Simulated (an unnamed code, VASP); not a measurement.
# TlBr: VASP beside the unnamed code

```
Tl Br
1.0
     3.98000    0.00000    0.00000
     0.00000    3.98000    0.00000
     0.00000    0.00000    3.98000
Tl Br
1 1
Direct
  0.00000 0.00000 0.00000
  0.50000 0.50000 0.50000
```

Alike in both runs: task relaxation of cell and atoms; functional revPBE; dispersion D3(BJ); k mesh 7 × 7 × 7; occupations fermi-dirac, width 0.05 eV; no spin polarisation.

|  | VASP | unnamed code |
| --- | --- | --- |
| version | VASP 6.6.1 | unnamed code |
| potentials or method | VASP PAW PBE potentials, release 64 (Tl_d, Br), cutoff 500 eV | all-electron LAPW, scalar-relativistic |

The unnamed code gave:

- relaxed volume (Å³/atom): 39.66
- relaxed cell length with the largest relative difference (Å): 4.297

Question: Estimate VASP's values.

Answer: Relaxed volume (Å³/atom): 34.53; relaxed cell length with the largest relative difference (Å): 4.103.

VASP's potentials were made for PBE, not for revPBE. The unnamed code ran all-electron here, and VASP with PAW potentials.

Neither program's run includes spin-orbit coupling. Noted on the unnamed code's run: the volume moved by over 15 %.

Time and hardware:

- unnamed code: 24 s of wall time on 1 thread of an Intel Xeon Platinum 8488C (Sapphire Rapids), started by `dft run input.yaml --threads 1 --pin off --max-ram 3072MiB --backend cpu --events-out ev --progress --plain --runs-dir out`.

Each run was timed once on a shared host, so it is rough. The unnamed code's time covers its whole relaxation, of 9 steps. The unnamed code was a development build.
